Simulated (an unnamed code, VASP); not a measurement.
WS2: VASP beside the unnamed code

```xyz
6
Lattice="-3.1542 0.0000 0.0000 -1.5771 -2.7316 0.0000 -3.9426 -2.2763 12.1399" Properties=species:S:1:pos:R:3 pbc="T T T"
W    -1.5771   -0.9105    3.0350
W    -3.1542   -1.8211    9.1049
S    -1.5771   -0.9105    7.5302
S    -3.1542   -1.8211    1.4603
S    -1.5771   -0.9105   10.6796
S    -3.1542   -1.8211    4.6097
```

Alike in both runs: task single point; functional PBE; dispersion D3(BJ); k mesh 10 × 10 × 3; occupations gaussian, width 0.05 eV; no spin polarisation.

|  | VASP | unnamed code |
| --- | --- | --- |
| version | VASP 6.6.1 | unnamed code |
| potentials or method | VASP PAW PBE potentials, release 64 (W_sv, S) | scalar-relativistic, plane waves, PAW |
| plane-wave cutoff (eV) | 520 | 420 |
| valence electrons in the cell | 52 | 52 |

The unnamed code gave:

| Quantity | Value |
| --- | --- |
| gap on the k mesh at the Fermi level (eV) | 0.90 |
| least direct gap on the mesh (eV) | 2.11 |
| pressure (GPa) | 0.5 |
| traceless stress, the component that is largest in VASP (GPa) | -0.98 |
| rms of the force components (eV/Å) | 0.099 |

**Question.** Which values does VASP return?

**Answer.** gap on the k mesh at the Fermi level (eV): 0.92; least direct gap on the mesh (eV): 2.12; pressure (GPa): 0.5; traceless stress, the component that is largest in VASP (GPa): -0.98; rms of the force components (eV/Å): 0.099.

Atom by atom the forces differ by 0.001 eV/Å (rms over components).

Neither program's run includes spin-orbit coupling.

Time and hardware:

- unnamed code: 7.7 s of wall time on 2 threads of an Arm Neoverse V2, started by `dft run input.yaml --threads 2 --pin off --max-ram 5120MiB --backend cpu --events-out ev --progress --plain --runs-dir out`.

Each run was timed once on a shared host, so it is rough. A run may also have computed things that aren't shown. The unnamed code was a development build. These times show the scale of the cost.
